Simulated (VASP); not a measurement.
# B3Se (P6_3/mmc) in VASP: single point with PBE

Aim: the single point of B3Se with PBE.

Everything below comes from runs of VASP 6.6.1. Logs are shortened: lines on timing, memory, paths and dates and some standing lists are left out, and cuts for length are marked.

### 1 The cell of the first run

Symmetry: P6_3/mmc, No. 194, hexagonal system. Conventional cell: a = 5.104 Å, b = 5.104 Å, c = 4.096 Å, α = 90.00°, β = 90.00°, γ = 120.00°. Within 3.3 Å of B (site symmetry mm2) lie 4 Se at 2.52 to 2.55 Å and 8 B at 2.52 to 2.56 Å. Within 3.3 Å of Se (site symmetry -6m2) lie 12 B at 2.52 to 2.55 Å.

### 2 Single point, PBE

File INCAR:

```
SYSTEM = B3Se
  PREC = Accurate
  ENCUT = 500
  EDIFF = 1E-6
  ISMEAR = 0
  SIGMA = 0.1
  LREAL = .FALSE.
  LASPH = .TRUE.
  NELM = 120
  ALGO = Normal
  ISIF = 2
  LWAVE = .FALSE.
  LCHARG = .TRUE.
  GGA = PE
  LELF = .TRUE.
  LVHAR = .TRUE.
  NBANDS = 25
  GGA_COMPAT = .FALSE.
```

File KPOINTS:

```
regular mesh
0
G
  6 6 4
  0 0 0
```

File POSCAR:

```
B3Se
1.0
    5.1036148737      0.0000000000      0.0000000000
   -2.5518074369      4.4198601318      0.0000000000
    0.0000000000      0.0000000000      4.0964383847
B Se
6 2
Direct
    0.8330000000      0.6660000000      0.2500000000
    0.1670000000      0.8330000000      0.7500000000
    0.3340000000      0.1670000000      0.2500000000
    0.1670000000      0.3340000000      0.7500000000
    0.8330000000      0.1670000000      0.2500000000
    0.6660000000      0.8330000000      0.7500000000
    0.3333333333      0.6666666667      0.2500000000
    0.6666666667      0.3333333333      0.7500000000
```

Potentials or basis: VASP PAW PBE potentials, release 64 (B, Se).

The run is started by

```console
$ cat potpaw_PBE.64/B/POTCAR potpaw_PBE.64/Se/POTCAR > POTCAR
$ mpirun -np 1 vasp_std > vasp.out
```

OUTCAR:

```text
SYSTEM = B3Se
   PREC = Accurate
   ENCUT = 500
   EDIFF = 1E-6
   ISMEAR = 0
   LREAL = .FALSE.
   LASPH = .TRUE.
   NELM = 120
   ISIF = 2
   GGA = PE

 ion  position               nearest neighbor table
   1  0.833  0.666  0.250-
   2  0.167  0.833  0.750-
   3  0.334  0.167  0.250-
   4  0.167  0.334  0.750-
   5  0.833  0.167  0.250-
   6  0.666  0.833  0.750-
   7  0.333  0.667  0.250-
   8  0.667  0.333  0.750-

  LATTYP: Found a hexagonal cell.
 ALAT       =     5.1036148737
 C/A-ratio  =     0.8026542923

  Lattice vectors:

 A1 = (   5.1036148737,   0.0000000000,   0.0000000000)
 A2 = (  -2.5518074369,   4.4198601318,   0.0000000000)
 A3 = (   0.0000000000,   0.0000000000,   4.0964383847)

Analysis of symmetry for initial positions (statically):
=====================================================================
 Subroutine PRICEL returns:
 Original cell was already a primitive cell.

 Routine SETGRP: Setting up the symmetry group for a
 hexagonal supercell.

 Subroutine GETGRP returns: Found 24 space group operations
 (whereof 12 operations were pure point group operations)
 out of a pool of 24 trial point group operations.

The static configuration has the point symmetry D_3d.
 The point group associated with its full space group is D_6h.

Analysis of symmetry for dynamics (positions and initial velocities):
=====================================================================
 Subroutine PRICEL returns:
 Original cell was already a primitive cell.

 Routine SETGRP: Setting up the symmetry group for a
 hexagonal supercell.

 Subroutine GETGRP returns: Found 24 space group operations
 (whereof 12 operations were pure point group operations)
 out of a pool of 24 trial point group operations.

The dynamic configuration has the point symmetry D_3d.
 The point group associated with its full space group is D_6h.

 Subroutine INISYM returns: Found 24 space group operations
 (whereof 12 operations are pure point group operations),
 and found     1 'primitive' translations

----------------------------------------------------------------------------------------

                                     Primitive cell

  volume of cell :      92.4044

  direct lattice vectors                    reciprocal lattice vectors
     5.103614874  0.000000000  0.000000000     0.195939550  0.113125752  0.000000000
    -2.551807437  4.419860132  0.000000000     0.000000000  0.226251503  0.000000000
     0.000000000  0.000000000  4.096438385     0.000000000  0.000000000  0.244114498

  length of vectors
     5.103614874  5.103614874  4.096438385     0.226251503  0.226251503  0.244114498

  position of ions in fractional coordinates (direct lattice)
     0.833000000  0.666000000  0.250000000
     0.167000000  0.833000000  0.750000000
     0.334000000  0.167000000  0.250000000
     0.167000000  0.334000000  0.750000000
     0.833000000  0.167000000  0.250000000
     0.666000000  0.833000000  0.750000000
     0.333333333  0.666666667  0.250000000
     0.666666667  0.333333333  0.750000000

  ion indices of the primitive-cell ions
   primitive index   ion index
                 1           1
                 2           2
                 3           3
                 4           4
                 5           5
                 6           6
                 7           7
                 8           8

----------------------------------------------------------------------------------------

 KPOINTS: regular mesh

Automatic generation of k-mesh.
 Grid dimensions read from file:
 generate k-points for:    6    6    4

 Generating k-lattice:

  Cartesian coordinates                     Fractional coordinates (reciprocal lattice)
     0.032656592  0.018854292  0.000000000     0.166666667 -0.000000000  0.000000000
     0.000000000  0.037708584  0.000000000     0.000000000  0.166666667  0.000000000
     0.000000000  0.000000000  0.061028625     0.000000000  0.000000000  0.250000000

  Length of vectors
     0.037708584  0.037708584  0.061028625

  Shift w.r.t. Gamma in fractional coordinates (k-lattice)
     0.000000000  0.000000000  0.000000000

 Subroutine IBZKPT returns following result:
 ===========================================

 Found     21 irreducible k-points:

 Following reciprocal coordinates:
            Coordinates               Weight
  0.000000  0.000000  0.000000      1.000000
  0.166667  0.000000  0.000000      6.000000
  0.333333  0.000000  0.000000      6.000000
  0.500000  0.000000  0.000000      3.000000
  0.166667  0.166667  0.000000      6.000000
  0.333333  0.166667  0.000000     12.000000
[... 13 lines left out ...]
  0.333333  0.166667  0.500000     12.000000
  0.333333  0.333333  0.500000      2.000000
   k-points           NKPTS =     21   k-points in BZ     NKDIM =     21   number of bands    NBANDS=     25
   number of dos      NEDOS =    301   number of ions     NIONS =      8
   total plane-waves  NPLWV =  48000
   dimension x,y,z NGX =    40 NGY =   40 NGZ =   30
   dimension x,y,z NGXF=    80 NGYF=   80 NGZF=   60
   ions per type =               6   2
   NGX,Y,Z   is equivalent  to a cutoff of  13.03, 13.03, 12.17 a.u.
   NGXF,Y,Z  is equivalent  to a cutoff of  26.06, 26.06, 24.35 a.u.
 SYSTEM =  B3Se
   PREC   = accura    normal or accurate (medium, high low for compatibility)
   ISTART =      0    job   : 0-new  1-cont  2-samecut
   ICHARG =      2    charge: 1-file 2-atom 10-const
   ISPIN  =      1    spin polarized calculation?
   LNONCOLLINEAR =      F non collinear calculations
   LSORBIT =      F    spin-orbit coupling
   LASPH  =      T    aspherical Exc in radial PAW
   ENCUT  =  500.0 eV  36.75 Ry    6.06 a.u.   9.31  9.31  7.47*2*pi/ulx,y,z
   NELM   =    120;   NELMIN=  2; NELMDL= -5     # of ELM steps
   EDIFF  = 0.1E-05   stopping-criterion for ELM
   LREAL  =      F    real-space projection
   EDIFFG = 0.1E-04   stopping-criterion for IOM
   NSW    =      0    number of steps for IOM
   IBRION =     -1    ionic relax: 0-MD 1-quasi-New 2-CG
   NFREE  =      0    steps in history (QN), initial steepest desc. (CG)
   ISIF   =      2    stress and relaxation
   ISYM   =      2    0-nonsym 1-usesym 2-fastsym
   POTIM  = 0.5000    time-step for ionic-motion
   TEBEG  =    0.0;   TEEND  =   0.0 temperature during run
   PSTRESS=    0.0 pullay stress
   NELECT =      30.0000    total number of electrons
   NUPDOWN=      -1.0000    fix difference up-down
   EMIN   =  10.00;   EMAX   =-10.00  energy-range for DOS
   EFERMI =   0.00;   METHOD = LEGACY
   ISMEAR =     0;   SIGMA  =   0.10  broadening in eV -4-tet -1-fermi 0-gaus
   EFERMI_NEDOS =   21; number of points for ismear=-14 and -15
   IALGO  =     38    algorithm
   IMIX   =      4    mixing-type and parameters
     AMIX     =   0.40;   BMIX     =  1.00
     AMIX_MAG =   1.60;   BMIX_MAG =  1.00
  volume/ion in A,a.u.               =      11.55        77.95
  Fermi-wavevector in a.u.,A,eV,Ry     =   1.125169  2.126260 17.225038  1.266005
  Thomas-Fermi vector in A             =   2.261844
   LORBIT       =      0    0 simple, 1 ext, 2 COOP (PROOUT), +10 PAW based schemes
   GGA     = PE    functional components
   LHFCALC =     F    Hartree Fock is set to
   AEXX    =    0.0000 exact exchange contribution
   IVDW    =     0    specifies the selected vdW correction
   LEPSILON=     F    determine dielectric tensor
   LRPA    =     F    only Hartree local field effects (RPA)
 non-spin polarized calculation
 Gauss-broadening in eV      SIGMA  =   0.10
  energy-cutoff  :      500.00
  volume of cell :       92.40
 maximum number of plane-waves:      2362
 NGX is ok and might be reduce to    40

 number of electron      29.9999999 magnetization

 Free energy of the ion-electron system (eV)
  ---------------------------------------------------
  ext. energy  EPLUGINS =         0.00000000
  ---------------------------------------------------
  free energy    TOTEN  =       -29.43836806 eV

  energy without entropy =      -29.42711611  energy(sigma->0) =      -29.43274208

 E-fermi :   6.0231     XC(G=0): -11.1835

 val. band max:        6.0060389120   @ k =   0.1667   0.1667   0.2500
 cond. band min:       6.0597431883   @ k =   0.5000   0.0000   0.0000
 fundamental gap:      0.0537042763
 Fermi energy:         6.0230795668

 k-point     1 :       0.0000    0.0000    0.0000
  band No.  band energies     occupation
      1     -10.4774      2.00000
      2      -7.7039      2.00000
      3      -1.8957      2.00000
      4      -1.8957      2.00000
      5      -1.4712      2.00000
      6      -1.1618      2.00000
[... 17 lines left out ...]
     24       9.0874      0.00000
     25      12.5218      0.00000

 k-point     2 :       0.1667    0.0000    0.0000
  band No.  band energies     occupation
      1     -10.3444      2.00000
      2      -7.9235      2.00000
      3      -2.9537      2.00000
      4      -2.4677      2.00000
      5      -1.5133      2.00000
      6      -0.8161      2.00000
[... 17 lines left out ...]
     24       9.2028      0.00000
     25      11.3784      0.00000

 k-point     3 :       0.3333    0.0000    0.0000
  band No.  band energies     occupation
      1      -9.9797      2.00000
      2      -8.4539      2.00000
      3      -3.8900      2.00000
      4      -2.9707      2.00000
      5      -0.9235      2.00000
      6      -0.3077      2.00000
[... 468 lines left out ...]
 k-point    20 :       0.3333    0.1667    0.5000
  band No.  band energies     occupation
      1      -8.7152      2.00000
      2      -8.7152      2.00000
      3      -4.0677      2.00000
      4      -4.0677      2.00000
      5      -2.4965      2.00000
      6      -2.4965      2.00000
[... 17 lines left out ...]
     24       9.8981      0.00000
     25      10.8393      0.00000

 k-point    21 :       0.3333    0.3333    0.5000
  band No.  band energies     occupation
      1      -8.6737      2.00000
      2      -8.6737      2.00000
      3      -4.0182      2.00000
      4      -4.0182      2.00000
      5      -3.0650      2.00000
      6      -3.0650      2.00000
[... 17 lines left out ...]
     24       9.1561      0.00000
     25      10.5798      0.00000

------------------------ aborting loop because EDIFF is reached ----------------------------------------

  FORCE on cell =-STRESS in cart. coord.  units (eV):
  Direction    XX          YY          ZZ          XY          YZ          ZX
  --------------------------------------------------------------------------------------
  -------------------------------------------------------------------------------------
  Total       -7.6913128     -7.6913128     -4.6587054      0.0000000      0.0000000      0.0000000
  in kB     -133.3577352   -133.3577352    -80.7761188      0.0000000      0.0000000      0.0000000
  external PRESSURE =    -115.8305297 kB  Pullay stress =       0.0000000 kB

 VOLUME and BASIS-vectors are now :
 -----------------------------------------------------------------------------
  energy-cutoff  :      500.00
  volume of cell :       92.40
      direct lattice vectors                 reciprocal lattice vectors
     5.103614874  0.000000000  0.000000000     0.195939550  0.113125752  0.000000000
    -2.551807437  4.419860132  0.000000000     0.000000000  0.226251503  0.000000000
     0.000000000  0.000000000  4.096438385     0.000000000  0.000000000  0.244114498

 POSITION                                       TOTAL-FORCE (eV/Angst)
 -----------------------------------------------------------------------------------
      2.55181      2.94363      1.02411        -0.000000      0.712112     -0.000000
     -1.27335      3.68174      3.07233        -0.616707      0.356056     -0.000000
      1.27846      0.73812      1.02411        -0.616707     -0.356056      0.000000
     -0.00000      1.47623      3.07233         0.000000     -0.712112      0.000000
      3.82516      0.73812      1.02411         0.616707     -0.356056     -0.000000
      1.27335      3.68174      3.07233         0.616707      0.356056     -0.000000
     -0.00000      2.94657      1.02411         0.000000      0.000000     -0.000000
      2.55181      1.47329      3.07233        -0.000000      0.000000     -0.000000
 -----------------------------------------------------------------------------------
    total drift:                               -0.000000      0.000000     -0.000000

  FREE ENERGIE OF THE ION-ELECTRON SYSTEM (eV)
  ---------------------------------------------------
  free  energy   TOTEN  =       -29.4383680604 eV

  energy  without entropy=      -29.4271161065  energy(sigma->0) =      -29.43274208
```

It took 44 s on 1 thread of Intel Xeon (Emerald Rapids), shared host; peak memory 0.22 GiB.

Results:

```yaml
Free_energy: -29.4384 eV
Pressure: -11.6 GPa
Largest_force: 0.712 eV/Å
Band_gap_on_the_k_mesh: zero (bands 15 and 16 overlap by 3.40 eV)
```

Forces in eV/Å, atoms in the order of the input:
```
B    0.000  0.712  0.000
B   -0.617  0.356  0.000
B   -0.617 -0.356  0.000
B    0.000 -0.712  0.000
B    0.617 -0.356  0.000
B    0.617  0.356  0.000
Se   0.000  0.000  0.000
Se   0.000  0.000  0.000
```

Levels at points of the mesh, in eV from the Fermi level:
```tsv
k point	band 12	band 13	band 14	band 15	band 16	band 17	band 18	band 19
(0.00, 0.00, 0.00)	-1.42	-1.42	-0.34	-0.26	-0.26	0.39	0.39	1.88
(0.50, 0.00, 0.00)	-2.11	-2.02	-1.93	-1.44	-1.00	0.04	0.19	2.93
(0.00, 0.00, 0.50)	-4.41	-4.41	-4.41	2.33	2.33	4.18	4.18	4.18
(0.50, 0.00, 0.50)	-1.18	-1.14	-1.14	-0.14	-0.14	1.76	1.76	2.04
```

Caveat: the k points lie up to 0.38 Å⁻¹ apart, too coarse for converged energies and pressures of a metal.

The gap in the log of VASP goes by the Fermi energy; the results here count the filled bands.